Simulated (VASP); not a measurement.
Here is a VASP 6.6.1 calculation.

File POSCAR:

```
CeO2
1.0
    0.0000000000      2.6859551894      2.6859551894
    2.6859551894      0.0000000000      2.6859551894
    2.6859551894      2.6859551894      0.0000000000
Ce O
1 2
Direct
    0.0000000000      0.0000000000      0.0000000000
    0.2500000000      0.2500000000      0.2500000000
    0.7500000000      0.7500000000      0.7500000000
```

The input INCAR.step1:

```
SYSTEM = CeO2
PREC     = Accurate       ! precision mode
ENCUT    = 520            ! plane-wave cutoff, eV
ISMEAR   = -1             ! smearing method
SIGMA    = 0.1            ! smearing width, eV
LREAL    = .False.        ! projectors in reciprocal space
LASPH    = .True.         ! aspherical terms in the spheres
NELM     = 100            ! most SCF steps
NBANDS   = 19             ! bands
GGA      = PE             ! functional
ALGO     = Normal         ! electronic algorithm
EDIFF    = 1E-4           ! SCF threshold, eV
LWAVE    = .True.         ! write WAVECAR
LCHARG   = .False.        ! write CHGCAR
```

The input INCAR.step2:

```
SYSTEM = CeO2
PREC     = Accurate       ! precision mode
ENCUT    = 520            ! plane-wave cutoff, eV
EDIFF    = 1E-6           ! SCF threshold, eV
ISMEAR   = -1             ! smearing method
SIGMA    = 0.1            ! smearing width, eV
LREAL    = .False.        ! projectors in reciprocal space
LASPH    = .True.         ! aspherical terms in the spheres
NELM     = 100            ! most SCF steps
ALGO     = Normal         ! electronic algorithm
ISIF     = 2              ! what is computed and relaxed
LWAVE    = .False.        ! write WAVECAR
LCHARG   = .False.        ! write CHGCAR
METAGGA  = R2SCAN         ! meta-GGA
LMIXTAU  = .True.       
NBANDS   = 19             ! bands
ISTART   = 1
```

KPOINTS

```
Automatic mesh
0
Gamma
  11 11 11
  0 0 0
```

Potentials or basis: VASP PAW PBE potentials, release 64 (Ce, O).

Run with:

```console
$ cat potpaw_PBE.64/Ce/POTCAR potpaw_PBE.64/O/POTCAR > POTCAR
$ cp INCAR.step1 INCAR
$ mpirun -np 1 vasp_std > vasp.out
$ cp INCAR.step2 INCAR
$ mpirun -np 1 vasp_std > vasp.out
```

Task: Estimate the pressure.

Result: 7.3 GPa.

Task: Predict the band gap on the k mesh.

Result: 2.29 eV (least direct gap 2.38 eV).

Caveat: the cell stands under pressure; the PAW data sets were made with another functional, which shifts forces and pressure a little; spin-orbit coupling is left out, which moves the levels of the heavy elements; an odd mesh through Γ misses points on the zone boundary, where band edges can lie. Spin polarisation is off, so any magnetic state and its effect on volume and gap are missing.

Cost: the r2SCAN single point behind this (3 atoms in its input) needed 1.7 min (wall time) on one MPI rank of Intel Xeon 6975P-C (Granite Rapids). The host was shared with other jobs.
